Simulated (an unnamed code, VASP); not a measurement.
# Ti2H3 in VASP and in the unnamed code

```
Ti H
1.0
     3.52850    0.00000    0.00000
    -1.76425    3.05577    0.00000
     0.00000    0.00000    5.59484
Ti H
2 3
Direct
  0.00000 0.00000 0.76781
  0.00000 0.00000 0.14506
  0.33333 0.66667 0.35161
  0.66667 0.33333 0.35161
  0.00000 0.00000 0.38614
```

Alike in both runs: task single point; functional PBE; k mesh 6 × 6 × 4; occupations gaussian, width 0.1 eV; no spin polarisation.

|  | VASP | unnamed code |
| --- | --- | --- |
| version | VASP 6.6.1 | unnamed code |
| potentials or method | VASP PAW PBE potentials, release 64 (Ti_sv, H), cutoff 520 eV | scalar-relativistic, plane waves, PAW |
| valence electrons in the cell | 27 | 27 |

```csv
,VASP,unnamed code,unnamed code less VASP
gap on the k mesh at the Fermi level (eV),none,none,-
pressure (GPa),-7.7,-7.9,-0.19
"traceless stress, the component that is largest in VASP (GPa)",17.87,17.23,-0.649
rms of the force components (eV/Å),2.044,2.049,+0.0051
```

Atom by atom the forces differ by 0.058 eV/Å (rms over components). A gap of «none» marks a metal or a gap that the smearing closes. With one functional, cell and mesh, what is left measures potentials, basis and numerics.

How long it took:

|  | VASP | unnamed code |
| --- | --- | --- |
| wall time | not given | 1.2 s |
| run on | 1 core | 1 thread |
| processor | Intel Xeon 8259CL | Intel Xeon 6975P-C (Granite Rapids) |
| launch command | `mpirun -np 1 vasp_std > vasp.out` | `dft run input.yaml --threads 1 --pin off --max-ram 2560MiB --backend cpu --events-out ev --progress --plain --runs-dir out` |

Each time is that of a single run on a host shared with other jobs, which can slow it. A time includes anything else that the run computed. The unnamed code was a development build. These times show the scale of the cost.
